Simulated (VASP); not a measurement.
# Hg (P6_3/mmc) in VASP: relaxation of cell and atoms with PBE

Aim: the relaxation of cell and atoms of Hg with PBE.

Program: VASP 6.6.1. These are calculated values, not measurements. Logs are shortened: lines on timing, memory, paths and dates and some standing lists are left out, and cuts for length are marked.

## 1. The cell of the first run

It takes space group P6_3/mmc (No. 194, hexagonal). The conventional cell has a = 3.195 Å, b = 3.195 Å, c = 10.436 Å, α = 90.00°, β = 90.00°, γ = 120.00°. Within 4.2 Å of Hg (site symmetry -3m) lie 12 Hg at 3.20 Å. Within 4.2 Å of Hg (site symmetry -6m2) lie 12 Hg at 3.20 Å.

## 2. Relaxation of cell and atoms, PBE

Input file INCAR:

```
  ALGO = Normal
  EDIFF = 1E-7
  EDIFFG = -0.01
  ENCUT = 550
  GGA = PE
  GGA_COMPAT = F
  IBRION = 2
  ISIF = 3
  ISMEAR = -1
  LASPH = T
  LCHARG = F
  LREAL = F
  LWAVE = F
  NELM = 120
  NELMIN = 4
  NSW = 80
  PREC = Accurate
  SIGMA = 0.1
```

Input file KPOINTS:

```
k-points
0
Gamma
  11 11 3
```

Input file POSCAR:

```
Hg
1.0
    3.1954827370      0.0000000000      0.0000000000
   -1.5977413685      2.7673692276      0.0000000000
    0.0000000000      0.0000000000     10.4364466190
Hg
4
Direct
    0.0000000000      0.0000000000      0.0000000000
    0.0000000000      0.0000000000      0.5000000000
    0.3333333333      0.6666666667      0.2500000000
    0.6666666667      0.3333333333      0.7500000000
```

Potentials or basis: VASP PAW PBE potentials, release 64 (Hg_sv_GW).

Run with:

```bash
$ cat potpaw_PBE.64/Hg_sv_GW/POTCAR > POTCAR
$ mpirun -np 1 vasp_std > vasp.out
```

OUTCAR:

```text
EDIFF = 1E-7
   EDIFFG = -0.01
   ENCUT = 550
   GGA = PE
   IBRION = 2
   ISIF = 3
   ISMEAR = -1
   LASPH = T
   LREAL = F
   NELM = 120
   NELMIN = 4
   NSW = 80
   PREC = Accurate

 ion  position               nearest neighbor table
   1  0.000  0.000  0.000-   3 3.20   4 3.20   4 3.20   3 3.20   4 3.20   3 3.20
   2  0.000  0.000  0.500-   3 3.20   4 3.20   4 3.20   3 3.20   4 3.20   3 3.20
   3  0.333  0.667  0.250-   1 3.20   2 3.20   1 3.20   2 3.20   1 3.20   2 3.20
   4  0.667  0.333  0.750-   1 3.20   2 3.20   1 3.20   2 3.20   1 3.20   2 3.20

  LATTYP: Found a hexagonal cell.
 ALAT       =     3.1954827370
 C/A-ratio  =     3.2660000000

  Lattice vectors:

 A1 = (   3.1954827370,   0.0000000000,   0.0000000000)
 A2 = (  -1.5977413685,   2.7673692276,   0.0000000000)
 A3 = (   0.0000000000,   0.0000000000,  10.4364466190)

Analysis of symmetry for initial positions (statically):
=====================================================================
 Subroutine PRICEL returns:
 Original cell was already a primitive cell.

 Routine SETGRP: Setting up the symmetry group for a
 hexagonal supercell.

 Subroutine GETGRP returns: Found 24 space group operations
 (whereof 12 operations were pure point group operations)
 out of a pool of 24 trial point group operations.

The static configuration has the point symmetry D_3d.
 The point group associated with its full space group is D_6h.

Analysis of symmetry for dynamics (positions and initial velocities):
=====================================================================
 Subroutine PRICEL returns:
 Original cell was already a primitive cell.

 Routine SETGRP: Setting up the symmetry group for a
 hexagonal supercell.

 Subroutine GETGRP returns: Found 24 space group operations
 (whereof 12 operations were pure point group operations)
 out of a pool of 24 trial point group operations.

The dynamic configuration has the point symmetry D_3d.
 The point group associated with its full space group is D_6h.

 Subroutine INISYM returns: Found 24 space group operations
 (whereof 12 operations are pure point group operations),
 and found     1 'primitive' translations

----------------------------------------------------------------------------------------

                                     Primitive cell

  volume of cell :      92.2903

  direct lattice vectors                    reciprocal lattice vectors
     3.195482737  0.000000000  0.000000000     0.312941763  0.180677011  0.000000000
    -1.597741368  2.767369228  0.000000000     0.000000000  0.361354022  0.000000000
     0.000000000  0.000000000 10.436446619     0.000000000  0.000000000  0.095818053

  length of vectors
     3.195482737  3.195482737 10.436446619     0.361354022  0.361354022  0.095818053

  position of ions in fractional coordinates (direct lattice)
     0.000000000  0.000000000  0.000000000
     0.000000000  0.000000000  0.500000000
     0.333333333  0.666666667  0.250000000
     0.666666667  0.333333333  0.750000000

  ion indices of the primitive-cell ions
   primitive index   ion index
                 1           1
                 2           2
                 3           3
                 4           4

----------------------------------------------------------------------------------------

 KPOINTS: k-points

Automatic generation of k-mesh.
 Grid dimensions read from file:
 generate k-points for:   11   11    3

 Generating k-lattice:

  Cartesian coordinates                     Fractional coordinates (reciprocal lattice)
     0.028449251  0.016425183  0.000000000     0.090909091 -0.000000000  0.000000000
     0.000000000  0.032850366  0.000000000     0.000000000  0.090909091  0.000000000
     0.000000000  0.000000000  0.031939351     0.000000000  0.000000000  0.333333333

  Length of vectors
     0.032850366  0.032850366  0.031939351

  Shift w.r.t. Gamma in fractional coordinates (k-lattice)
     0.000000000  0.000000000  0.000000000

 Subroutine IBZKPT returns following result:
 ===========================================

 Found     32 irreducible k-points:

 Following reciprocal coordinates:
            Coordinates               Weight
  0.000000  0.000000  0.000000      1.000000
  0.090909  0.000000  0.000000      6.000000
  0.181818  0.000000  0.000000      6.000000
  0.272727 -0.000000  0.000000      6.000000
  0.363636  0.000000  0.000000      6.000000
  0.454545  0.000000  0.000000      6.000000
[... 16 lines left out ...]
  0.090909  0.090909  0.333333     12.000000
  0.181818  0.090909  0.333333     24.000000
 [... further k-points ...]
   k-points           NKPTS =     32   k-points in BZ     NKDIM =     32   number of bands    NBANDS=     48
   number of dos      NEDOS =    301   number of ions     NIONS =      4
   total plane-waves  NPLWV =  46080
   dimension x,y,z NGX =    24 NGY =   24 NGZ =   80
   dimension x,y,z NGXF=    48 NGYF=   48 NGZF=  160
   ions per type =               4
   NGX,Y,Z   is equivalent  to a cutoff of  12.49, 12.49, 12.74 a.u.
   NGXF,Y,Z  is equivalent  to a cutoff of  24.97, 24.97, 25.49 a.u.
 SYSTEM =  unknown system
   PREC   = accura    normal or accurate (medium, high low for compatibility)
   ISTART =      0    job   : 0-new  1-cont  2-samecut
   ICHARG =      2    charge: 1-file 2-atom 10-const
   ISPIN  =      1    spin polarized calculation?
   LNONCOLLINEAR =      F non collinear calculations
   LSORBIT =      F    spin-orbit coupling
   LASPH  =      T    aspherical Exc in radial PAW
   ENCUT  =  550.0 eV  40.42 Ry    6.36 a.u.   6.11  6.11 19.96*2*pi/ulx,y,z
   NELM   =    120;   NELMIN=  4; NELMDL= -5     # of ELM steps
   EDIFF  = 0.1E-06   stopping-criterion for ELM
   LREAL  =      F    real-space projection
   EDIFFG = -.1E-01   stopping-criterion for IOM
   NSW    =     80    number of steps for IOM
   IBRION =      2    ionic relax: 0-MD 1-quasi-New 2-CG
   NFREE  =      1    steps in history (QN), initial steepest desc. (CG)
   ISIF   =      3    stress and relaxation
   ISYM   =      2    0-nonsym 1-usesym 2-fastsym
   POTIM  = 0.5000    time-step for ionic-motion
   TEBEG  =    0.0;   TEEND  =   0.0 temperature during run
   PSTRESS=    0.0 pullay stress
   NELECT =      80.0000    total number of electrons
   NUPDOWN=      -1.0000    fix difference up-down
   EMIN   =  10.00;   EMAX   =-10.00  energy-range for DOS
   EFERMI =   0.00;   METHOD = LEGACY
   ISMEAR =    -1;   SIGMA  =   0.10  broadening in eV -4-tet -1-fermi 0-gaus
   EFERMI_NEDOS =   21; number of points for ismear=-14 and -15
   IALGO  =     38    algorithm
   IMIX   =      4    mixing-type and parameters
     AMIX     =   0.40;   BMIX     =  1.00
     AMIX_MAG =   1.60;   BMIX_MAG =  1.00
  volume/ion in A,a.u.               =      23.07       155.70
  Fermi-wavevector in a.u.,A,eV,Ry     =   1.560940  2.949748 33.151034  2.436532
  Thomas-Fermi vector in A             =   2.664078
   LORBIT       =      0    0 simple, 1 ext, 2 COOP (PROOUT), +10 PAW based schemes
   GGA     = PE    functional components
   LHFCALC =     F    Hartree Fock is set to
   AEXX    =    0.0000 exact exchange contribution
   IVDW    =     0    specifies the selected vdW correction
   LEPSILON=     F    determine dielectric tensor
   LRPA    =     F    only Hartree local field effects (RPA)
 conjugate gradient relaxation of ions
 non-spin polarized calculation
  energy-cutoff  :      550.00
  volume of cell :       92.29
 maximum number of plane-waves:      2730
   NGX = 13   NGY = 13   NGZ = 39

--------------------------------------- Ionic step        1  -------------------------------------------

 number of electron      80.0000045 magnetization

 Free energy of the ion-electron system (eV)
  ---------------------------------------------------
  ext. energy  EPLUGINS =         0.00000000
  ---------------------------------------------------
  free energy    TOTEN  =        -0.39604067 eV

  energy without entropy =       -0.36008394  energy(sigma->0) =       -0.37806230

 E-fermi :   6.1172     XC(G=0): -11.4593

 val. band max:        6.0873424535   @ k =   0.3636   0.0909   0.0000
 cond. band min:       6.1704990555   @ k =   0.3636   0.0000   0.0000
 fundamental gap:      0.0831566020
 Fermi energy:         6.1172095234

 k-point     1 :       0.0000    0.0000    0.0000
  band No.  band energies     occupation
      1    -108.6846      2.00000
      2    -108.6846      2.00000
      3    -108.6705      2.00000
      4    -108.6704      2.00000
      5     -57.0395      2.00000
      6     -57.0243      2.00000
[... 1213 lines left out ...]
     47      15.4667      0.00000
     48      16.4752      0.00000

 [... further k-points ...]

------------------------ aborting loop because EDIFF is reached ----------------------------------------

  FORCE on cell =-STRESS in cart. coord.  units (eV):
  Direction    XX          YY          ZZ          XY          YZ          ZX
  --------------------------------------------------------------------------------------
  -------------------------------------------------------------------------------------
  Total        3.1043978      3.1043978      3.4344439      0.0000000     -0.0000000      0.0000000
  in kB       53.8929197     53.8929197     59.6225814      0.0000000     -0.0000000      0.0000000
  external PRESSURE =      55.8028069 kB  Pullay stress =       0.0000000 kB
[... 95 lines left out ...]
  FREE ENERGIE OF THE ION-ELECTRON SYSTEM (eV)
  ---------------------------------------------------
  free  energy   TOTEN  =        -0.6138016537 eV

  energy  without entropy=       -0.5799471764  energy(sigma->0) =       -0.59687442

[... ionic steps 4 to 7 ...]

--------------------------------------- Ionic step        8  -------------------------------------------

 number of electron      79.9999989 magnetization

------------------------ aborting loop because EDIFF is reached ----------------------------------------

  FORCE on cell =-STRESS in cart. coord.  units (eV):
  Direction    XX          YY          ZZ          XY          YZ          ZX
  --------------------------------------------------------------------------------------
  -------------------------------------------------------------------------------------
  Total        0.0493792      0.0493792     -0.0188089     -0.0000000      0.0000000      0.0000000
  in kB        0.7318002      0.7318002     -0.2787474     -0.0000000      0.0000000      0.0000000
  external PRESSURE =       0.3949510 kB  Pullay stress =       0.0000000 kB
[... 61 lines left out ...]
  energy  without entropy=       -0.5878750611  energy(sigma->0) =       -0.60213708

--------------------------------------- Ionic step       10  -------------------------------------------

 number of electron      79.9999994 magnetization

 Free energy of the ion-electron system (eV)
  ---------------------------------------------------
  ext. energy  EPLUGINS =         0.00000000
  ---------------------------------------------------
  free energy    TOTEN  =        -0.61695090 eV

  energy without entropy =       -0.58743119  energy(sigma->0) =       -0.60219104

 E-fermi :   4.2689     XC(G=0): -10.5148

 val. band max:        4.1506107019   @ k =   0.2727   0.2727   0.0000
 cond. band min:       4.3149344682   @ k =   0.2727   0.1818   0.0000
 fundamental gap:      0.1643237664
 Fermi energy:         4.2689358432

 k-point     1 :       0.0000    0.0000    0.0000
  band No.  band energies     occupation
      1    -109.9745      2.00000
      2    -109.9745      2.00000
      3    -109.9715      2.00000
      4    -109.9715      2.00000
      5     -58.3288      2.00000
      6     -58.3202      2.00000
[... 1213 lines left out ...]
     47      12.9149      0.00000
     48      13.7747      0.00000

 [... further k-points ...]

------------------------ aborting loop because EDIFF is reached ----------------------------------------

  FORCE on cell =-STRESS in cart. coord.  units (eV):
  Direction    XX          YY          ZZ          XY          YZ          ZX
  --------------------------------------------------------------------------------------
  -------------------------------------------------------------------------------------
  Total        0.0208158      0.0208158      0.0238988      0.0000000     -0.0000000      0.0000000
  in kB        0.3083302      0.3083302      0.3539965      0.0000000     -0.0000000      0.0000000
  external PRESSURE =       0.3235523 kB  Pullay stress =       0.0000000 kB
[... 19 lines left out ...]
  FREE ENERGIE OF THE ION-ELECTRON SYSTEM (eV)
  ---------------------------------------------------
  free  energy   TOTEN  =        -0.6169508987 eV

  energy  without entropy=       -0.5874311867  energy(sigma->0) =       -0.60219104

 reached required accuracy - stopping structural energy minimisation
```

Wall time 26 min (1 thread of Intel Xeon Platinum 8259CL at 2.50GHz (Skylake/Cascade Lake), shared host); peak memory 0.29 GiB.

Results:

```
Free energy                           : -0.6170 eV
Relaxed volume                        : 27.04 Å³/atom
Relaxed cell                          : a = 3.380 Å, b = 3.380 Å, c = 10.932 Å, α = 90.00°, β = 90.00°, γ = 120.00°
Space group after relaxing (to 0.1 Å) : P6_3/mmc (No. 194)
Energy gained by relaxing             : 55.2 meV/atom
Ionic steps                           : 10
Pressure after relaxing               : 0.0 GPa
Band gap on the k mesh                : zero (bands 40 and 41 overlap by 0.71 eV)
```

The path:
```tsv
step	energy change (eV)	largest force (eV/Å)	pressure (GPa)	volume (Å³)
1	0.0000	0.0000	5.58	92.29
2	-0.2048	0.0000	1.03	103.45
3	-0.2178	0.0000	0.36	106.47
4	-0.2086	0.0000	-0.77	112.69
5	-0.2197	0.0000	-0.01	108.31
6	-0.2197	0.0000	0.06	107.97
7	-0.2201	0.0000	0.05	108.02
8	-0.2208	0.0000	0.04	108.11
9	-0.2204	0.0000	0.01	108.28
10	-0.2209	0.0000	0.03	108.17
```

Final structure:
```
Hg
1.0
     3.38008    0.00000    0.00000
    -1.69004    2.92723    0.00000
     0.00000    0.00000   10.93210
Hg
4
Direct
  0.00000 0.00000 0.00000
  0.00000 0.00000 0.50000
  0.33333 0.66667 0.25000
  0.66667 0.33333 0.75000
```

Caveat: the volume moved by over 15 % at a fixed basis, so the end points are rough; spin-orbit coupling is left out, which moves the levels of the heavy elements.

The gap in the log of VASP goes by the Fermi energy; the results here count the filled bands.